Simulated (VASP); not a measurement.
# InAs (F-43m) in VASP: further runs

InAs is run at these levels: PBEsol; tasks: vibrations by perturbation theory, elastic constants.

Everything below comes from runs of VASP 6.6.1. Logs are shortened: lines on timing, memory, paths and dates and some standing lists are left out, and cuts for length are marked.

## (1) The cell of the first run

It takes space group F-43m (No. 216, cubic). The conventional cell has a = 6.020 Å, b = 6.020 Å, c = 6.020 Å, α = 90.00°, β = 90.00°, γ = 90.00°. Within 3.4 Å of In (site symmetry -43m) lie 4 As at 2.61 Å. As (site symmetry -43m) has 4 In at 2.61 Å within 3.4 Å.

## (2) Vibrations by perturbation theory, PBEsol

INCAR

```
SYSTEM = InAs
PREC = Accurate
ENCUT = 520
EDIFF = 1E-8
ISMEAR = -1
SIGMA = 0.15
LREAL = .False.
LASPH = .True.
NELM = 60
ALGO = Normal
ISIF = 2
LWAVE = .False.
LCHARG = .True.
GGA = PS
IBRION = 8
NSW = 1
```

KPOINTS

```
Automatic mesh
0
Gamma
  12 12 12
  0 0 0
```

POSCAR

```
InAs
1.0
    0.0000000000      3.0102347690      3.0102347690
    3.0102347690      0.0000000000      3.0102347690
    3.0102347690      3.0102347690      0.0000000000
In As
1 1
Direct
    0.0000000000      0.0000000000      0.0000000000
    0.7500000000      0.7500000000      0.7500000000
```

Potentials or basis: VASP PAW PBE potentials, release 64 (In_d, As).

Run with:

```bash
$ cat potpaw_PBE.64/In_d/POTCAR potpaw_PBE.64/As/POTCAR > POTCAR
$ mpirun -np 1 vasp_std > vasp.out
```

OUTCAR:

```text
SYSTEM = InAs
   PREC = Accurate
   ENCUT = 520
   EDIFF = 1E-8
   ISMEAR = -1
   LREAL = .False.
   LASPH = .True.
   NELM = 60
   ISIF = 2
   GGA = PS
   IBRION = 8
   NSW = 1

 ion  position               nearest neighbor table
   1  0.000  0.000  0.000-   2 2.61   2 2.61   2 2.61   2 2.61
   2  0.750  0.750  0.750-   1 2.61   1 2.61   1 2.61   1 2.61

  LATTYP: Found a face centered cubic cell.
 ALAT       =     6.0204695380

  Lattice vectors:

 A1 = (   0.0000000000,   3.0102347690,   3.0102347690)
 A2 = (   3.0102347690,   0.0000000000,   3.0102347690)
 A3 = (   3.0102347690,   3.0102347690,   0.0000000000)

Analysis of symmetry for initial positions (statically):
=====================================================================
 Subroutine PRICEL returns:
 Original cell was already a primitive cell.

 Routine SETGRP: Setting up the symmetry group for a
 face centered cubic supercell.

 Subroutine GETGRP returns: Found 24 space group operations
 (whereof 24 operations were pure point group operations)
 out of a pool of 48 trial point group operations.

The static configuration has the point symmetry T_d .

Analysis of symmetry for dynamics (positions and initial velocities):
=====================================================================
 Subroutine PRICEL returns:
 Original cell was already a primitive cell.

 Routine SETGRP: Setting up the symmetry group for a
 face centered cubic supercell.

 Subroutine GETGRP returns: Found 24 space group operations
 (whereof 24 operations were pure point group operations)
 out of a pool of 48 trial point group operations.

The dynamic configuration has the point symmetry T_d .

 Subroutine INISYM returns: Found 24 space group operations
 (whereof 24 operations are pure point group operations),
 and found     1 'primitive' translations

[... 544 lines left out ...]
  external PRESSURE =      21.0054630 kB  Pullay stress =       0.0000000 kB

 VOLUME and BASIS-vectors are now :
 -----------------------------------------------------------------------------
  energy-cutoff  :      520.00
  volume of cell :       54.55
      direct lattice vectors                 reciprocal lattice vectors
     0.000000000  3.010234769  3.010234769    -0.166100002  0.166100002  0.166100002
     3.010234769  0.000000000  3.010234769     0.166100002 -0.166100002  0.166100002
     3.010234769  3.010234769  0.000000000     0.166100002  0.166100002 -0.166100002

 POSITION                                       TOTAL-FORCE (eV/Angst)
 -----------------------------------------------------------------------------------
      0.00000      0.00000      0.00000         0.000000      0.000000      0.000000
      4.51535      4.51535      4.51535        -0.000000     -0.000000     -0.000000
 -----------------------------------------------------------------------------------
    total drift:                                0.000000      0.000000      0.000000

  FREE ENERGIE OF THE ION-ELECTRON SYSTEM (eV)
  ---------------------------------------------------
  free  energy   TOTEN  =        -8.4791267363 eV

  energy  without entropy=       -8.4762662353  energy(sigma->0) =       -8.47769649

[... ionic steps 2 to 3 ...]

--------------------------------------- Ionic step        4  -------------------------------------------

------------------------ aborting loop because EDIFF is reached ----------------------------------------

[... ionic steps 5 to 6 ...]

--------------------------------------- Ionic step        7  -------------------------------------------

 Free energy of the ion-electron system (eV)
  ---------------------------------------------------
  ---------------------------------------------------
  free energy    TOTEN  =        -0.04531029 eV

  energy without entropy =       -0.04531029

------------------------ aborting loop because EDIFF is reached ----------------------------------------

 INTERNAL STRAIN TENSOR  FOR ION    2  DIRECTION 1   (eV/Angst):
 -----------------------------------------------------------------------------
    -0.00281  0.00000  0.00000
     0.00000  0.00239  8.58109
     0.00000  8.58109  0.00239

 INTERNAL STRAIN TENSOR FOR ION    2 for displacements in x,y,z  (eV/Angst):
          X           Y           Z          XY          YZ          ZX
  --------------------------------------------------------------------------------
  x    -0.00000     0.00000     0.00000     0.00000     8.58109     0.00000
  y    -0.00000     0.00000    -0.00000     0.00000     0.00000     8.58109
  z     0.00000     0.00000    -0.00000     8.58109     0.00000     0.00000

 SECOND DERIVATIVES (NOT SYMMETRIZED)
 ------------------------------------
               1X          1Y          1Z          2X          2Y          2Z
  1X    -7.944483    0.000000    0.000000    7.944483    0.000000    0.000000
  1Y     0.000000   -7.944483    0.000000    0.000000    7.944483    0.000000
  1Z     0.000000    0.000000   -7.944483    0.000000    0.000000    7.944483
  2X     7.990574    0.000000    0.000000   -7.990574    0.000000    0.000000
  2Y     0.000000    7.990574    0.000000    0.000000   -7.990574    0.000000
  2Z     0.000000    0.000000    7.990574    0.000000    0.000000   -7.990574

 Eigenvectors and eigenvalues of the dynamical matrix
 ----------------------------------------------------

   1 f  =    6.555613 THz    41.190129 2PiTHz  218.671697 cm-1    27.111823 meV
             X         Y         Z           dx          dy          dz
      0.000000  0.000000  0.000000     0.000000    0.627281    0.000000
      4.515352  4.515352  4.515352     0.000000   -0.778793    0.000000
[... 21 lines left out ...]
   6 f/i=    0.009263 THz     0.058203 2PiTHz    0.308989 cm-1     0.038310 meV
             X         Y         Z           dx          dy          dz
      0.000000  0.000000  0.000000     0.000000    0.000000    0.778793
      4.515352  4.515352  4.515352     0.000000    0.000000    0.627281

--------------------------------------------------------------------------------------------------------

 ELASTIC MODULI CONTR FROM IONIC RELAXATION (kBar)
 Direction    XX          YY          ZZ          XY          YZ          ZX
 --------------------------------------------------------------------------------
 XX          -0.0000      0.0000      0.0000     -0.0000      0.0000      0.0000
 YY           0.0000     -0.0000      0.0000     -0.0000     -0.0000     -0.0000
 ZZ           0.0000      0.0000     -0.0000      0.0000     -0.0000      0.0000
 XY          -0.0000     -0.0000      0.0000   -267.9878      0.0000      0.0000
 YZ           0.0000     -0.0000     -0.0000      0.0000   -267.9878      0.0000
 ZX           0.0000     -0.0000      0.0000      0.0000      0.0000   -267.9878
 --------------------------------------------------------------------------------
```

OSZICAR:

```text
N       E                     dE             d eps       ncg     rms          rms(c)
DAV:   1     0.110683697195E+03    0.11068E+03   -0.85259E+03  1872   0.150E+03
DAV:   2    -0.765163541743E+00   -0.11145E+03   -0.10848E+03  1942   0.317E+02
DAV:   3    -0.857598927818E+01   -0.78108E+01   -0.77439E+01  2485   0.888E+01
DAV:   4    -0.877352847800E+01   -0.19754E+00   -0.19743E+00  2134   0.159E+01
[... 44 lines left out ...]
RMM:   7    -0.453086763205E-01    0.18022E-05   -0.18382E-07 14093   0.307E-03    0.863E-04
RMM:   8    -0.453099683317E-01   -0.12920E-05   -0.71097E-08 12691   0.133E-03    0.368E-04
RMM:   9    -0.453102917949E-01   -0.32346E-06    0.21175E-08 13819   0.447E-04    0.907E-05
RMM:  10    -0.453102887364E-01    0.30586E-08    0.56310E-08 14665   0.183E-04    0.652E-05
 Linear response finished
```

Run time: 4.3 min. Hardware: 1 thread of Intel Xeon 6975P-C (Granite Rapids), shared host; peak memory 0.55 GiB.

Results:

- Highest phonon frequency at Γ, LO-TO splitting left out: 219 cm⁻¹

Phonon frequencies in cm⁻¹ (negative: imaginary):
| q point | frequencies |
| --- | --- |
| (0.000, 0.000, 0.000) | 0 0 0 219 219 219 |

Caveat: the cell wasn't relaxed at this level first, which shifts response properties; the PAW data sets were made with another functional, which shifts forces and pressure a little; spin-orbit coupling is left out, which moves the levels of the heavy elements.

## (3) Vibrations by perturbation theory, PBEsol

This run uses another cell than the first one, of 30.03 Å³/atom, 1.101 times its volume.

INCAR

```
PREC = Accurate
ENCUT = 520
EDIFF = 1E-8
ISMEAR = -1
SIGMA = 0.15
LREAL = False
LASPH = True
NELM = 60
ALGO = Normal
ISIF = 2
LWAVE = False
LCHARG = False
GGA = PS
IBRION = 8
NSW = 1
```

KPOINTS

```
regular mesh
0
Gamma
  12 12 12
```

POSCAR

```
InAs
1.0
    0.0000000000      3.1082994424      3.1082994424
    3.1082994424      0.0000000000      3.1082994424
    3.1082994424      3.1082994424      0.0000000000
In As
1 1
Direct
    0.0000000000      0.0000000000      0.0000000000
    0.7500000000      0.7500000000      0.7500000000
```

Potentials or basis: VASP PAW PBE potentials, release 64 (In_d, As).

Run with:

```bash
$ cat potpaw_PBE.64/In_d/POTCAR potpaw_PBE.64/As/POTCAR > POTCAR
$ mpirun -np 1 vasp_std > vasp.out
```

OUTCAR:

```text
PREC = Accurate
   ENCUT = 520
   EDIFF = 1E-8
   ISMEAR = -1
   LREAL = False
   LASPH = True
   NELM = 60
   ISIF = 2
   GGA = PS
   IBRION = 8
   NSW = 1

 ion  position               nearest neighbor table
   1  0.000  0.000  0.000-   2 2.69   2 2.69   2 2.69   2 2.69
   2  0.750  0.750  0.750-   1 2.69   1 2.69   1 2.69   1 2.69

  LATTYP: Found a face centered cubic cell.
 ALAT       =     6.2165988848

  Lattice vectors:

 A1 = (   0.0000000000,   3.1082994424,   3.1082994424)
[... 639 lines left out ...]
  1X    -6.143254    0.000000    0.000000    6.143254    0.000000    0.000000
  1Y     0.000000   -6.143254    0.000000    0.000000    6.143254    0.000000
  1Z     0.000000    0.000000   -6.143254    0.000000    0.000000    6.143254
  2X     6.147547    0.000000    0.000000   -6.147547    0.000000    0.000000
  2Y     0.000000    6.147547    0.000000    0.000000   -6.147547    0.000000
  2Z     0.000000    0.000000    6.147547    0.000000    0.000000   -6.147547

 Eigenvectors and eigenvalues of the dynamical matrix
 ----------------------------------------------------

   1 f  =    5.755858 THz    36.165122 2PiTHz  191.994756 cm-1    23.804305 meV
             X         Y         Z           dx          dy          dz
      0.000000  0.000000  0.000000     0.000000    0.628248    0.000000
      4.662449  4.662449  4.662449     0.000000   -0.778013    0.000000
[... 21 lines left out ...]
   6 f/i=    0.000983 THz     0.006175 2PiTHz    0.032783 cm-1     0.004065 meV
             X         Y         Z           dx          dy          dz
      0.000000  0.000000  0.000000     0.000000    0.000000    0.778013
      4.662449  4.662449  4.662449     0.000000    0.000000    0.628248

--------------------------------------------------------------------------------------------------------

 ELASTIC MODULI CONTR FROM IONIC RELAXATION (kBar)
 Direction    XX          YY          ZZ          XY          YZ          ZX
 --------------------------------------------------------------------------------
 XX          -0.0000      0.0000      0.0000     -0.0000      0.0000     -0.0000
 YY           0.0000     -0.0000     -0.0000     -0.0000     -0.0000     -0.0000
 ZZ           0.0000     -0.0000     -0.0000      0.0000     -0.0000     -0.0000
 XY          -0.0000     -0.0000      0.0000   -114.8685      0.0000     -0.0000
 YZ           0.0000     -0.0000     -0.0000      0.0000   -114.8685      0.0000
 ZX          -0.0000     -0.0000     -0.0000     -0.0000      0.0000   -114.8685
 --------------------------------------------------------------------------------
```

stdout:

```text
POSCAR found type information on POSCAR InAs
 POSCAR found :  2 types and       2 ions
 scaLAPACK will be used
 -----------------------------------------------------------------------------
|                                                                             |
|                                                                             |
|     You enforced a specific xc type in the INCAR file but a different       |
|     I HOPE YOU KNOW WHAT YOU ARE DOING!                                     |
|                                                                             |
 -----------------------------------------------------------------------------

 LDA part: xc-table for (Slater+PW92), standard interpolation
 POSCAR, INCAR and KPOINTS ok, starting setup
 FFT: planning ... GRIDC
 FFT: planning ... GRID_SOFT
 FFT: planning ... GRID
 WAVECAR not read
 entering main loop
 Linear response reoptimize wavefunctions to high precision
 Linear response DOF=           2
 Linear response progress:
 first order change of Fermi-energy  -0.34585E-04
 force on displaced ion       1 direction 1 :  -6.143   0.000   0.000
 Linear response progress:
 first order change of Fermi-energy   0.24964E-03
 force on displaced ion       2 direction 1 :  -6.148   0.000   0.000
 Linear response finished
```

Run time: 4.8 min. Hardware: 1 thread of Intel Xeon 6975P-C (Granite Rapids), shared host; peak memory 0.62 GiB.

What came out:

| Property | Result |
| --- | --- |
| Highest phonon frequency at Γ, LO-TO splitting left out | 192 cm⁻¹ |

Phonon frequencies in cm⁻¹ (negative: imaginary):
```
              q point        frequencies
(0.000, 0.000, 0.000)  0 0 0 192 192 192
```

Caveat: the cell wasn't relaxed at this level first, which shifts response properties; the PAW data sets were made with another functional, which shifts forces and pressure a little; spin-orbit coupling is left out, which moves the levels of the heavy elements.

## (4) Elastic constants, PBEsol

This run uses another cell than the first one, of 22.39 Å³/atom, 0.821 times its volume.

INCAR

```
SYSTEM = InAs
ALGO = Normal ; EDIFF = 1E-8
ENCUT = 600 ; GGA = PS
IBRION = 6 ; ISIF = 3
ISMEAR = 0 ; LASPH = .TRUE.
LCHARG = .FALSE. ; LREAL = .FALSE.
LWAVE = .FALSE. ; NELM = 80
NFREE = 2 ; NSW = 1
POTIM = 0.015 ; PREC = Accurate
SIGMA = 0.01
```

KPOINTS

```
k-points
0
G
  12 12 12
  0 0 0
```

POSCAR

```
InAs
1.0
    0.0000000000      2.8186236270      2.8186236270
    2.8186236270      0.0000000000      2.8186236270
    2.8186236270      2.8186236270      0.0000000000
In As
1 1
Direct
    0.0000000000      0.0000000000      0.0000000000
    0.7500000000      0.7500000000      0.7500000000
```

Run with:

```bash
$ cat potpaw_PBE.64/In_d/POTCAR potpaw_PBE.64/As/POTCAR > POTCAR
$ mpirun -np 1 vasp_std > vasp.out
```

It took 14 min on 1 thread of Intel Xeon 6975P-C (Granite Rapids), shared host; peak memory 0.69 GiB.

It converged, with:

```yaml
Elastic_constants_C11_C12_C44: 159, 142, 26 GPa
Voigt_bulk_modulus: 148 GPa
Highest_phonon_frequency_at_Γ_LO-TO_splitting_left_out: 281 cm⁻¹
```

Phonon frequencies in cm⁻¹ (negative: imaginary):
```
              q point        frequencies
(0.000, 0.000, 0.000)  0 0 0 281 281 281
```

Elastic tensor in Voigt notation (GPa, in the Cartesian axes of the cell as first typed):
```
159 142 142   0   0   0
142 159 142   0   0   0
142 142 159   0   0   0
  0   0   0  26   0   0
  0   0   0   0  26   0
  0   0   0   0   0  26
```

Clamped-ion elastic tensor (GPa):
```
159 142 142   0   0   0
142 159 142   0   0   0
142 142 159   0   0   0
  0   0   0 124   0   0
  0   0   0   0 124   0
  0   0   0   0   0 124
```

On the elastic constants: the cell is under a pressure of 22.3 GPa, the mean of the first three numbers on OUTCAR's first "in kB" line. With IBRION = 6, VASP's tables follow a convention in which the nine constants of the upper-left block (C11, C12, …, C33) lack the cell's pressure, while stability, moduli and sound speeds follow from the slopes of stress against strain, which include it. So 22.3 GPa was added to those nine, and the others, such as C44, are unchanged. That makes C11 159 GPa in place of 137, and the Voigt bulk modulus 148 GPa in place of 125.

Caveat: the cell is under stress, which shifts elastic constants; the PAW data sets were made with another functional, which shifts forces and pressure a little; spin-orbit coupling is left out, which moves the levels of the heavy elements.

(Continued in part 2 of 3.)
